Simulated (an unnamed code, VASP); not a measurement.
## One calculation of WC, two programs

```
CELL_PARAMETERS angstrom
0.00000 2.19268 2.19268
2.19268 0.00000 2.19268
2.19268 2.19268 0.00000
ATOMIC_POSITIONS crystal
W 0.00000 0.00000 0.00000
C 0.50000 0.50000 0.50000
```

Alike in both runs: task single point; functional r2SCAN; k mesh 12 × 12 × 12; no spin polarisation.

|  | VASP | unnamed code |
| --- | --- | --- |
| version | VASP 6.6.1 | unnamed code |
| potentials or method | VASP PAW PBE potentials, release 64 (W_sv, C), cutoff 660 eV | plane waves, PAW |
| occupations | methfessel-paxton of order 1, width 0.15 eV | cold, width 0.15 eV |
| valence electrons in the cell | 18 | 18 |

|  | VASP | unnamed code | unnamed code less VASP |
| --- | --- | --- | --- |
| pressure (GPa) | -4.0 | -5.4 | -1.45 |

VASP's potentials were made for PBE, not for r2SCAN.

Neither program's run includes spin-orbit coupling.
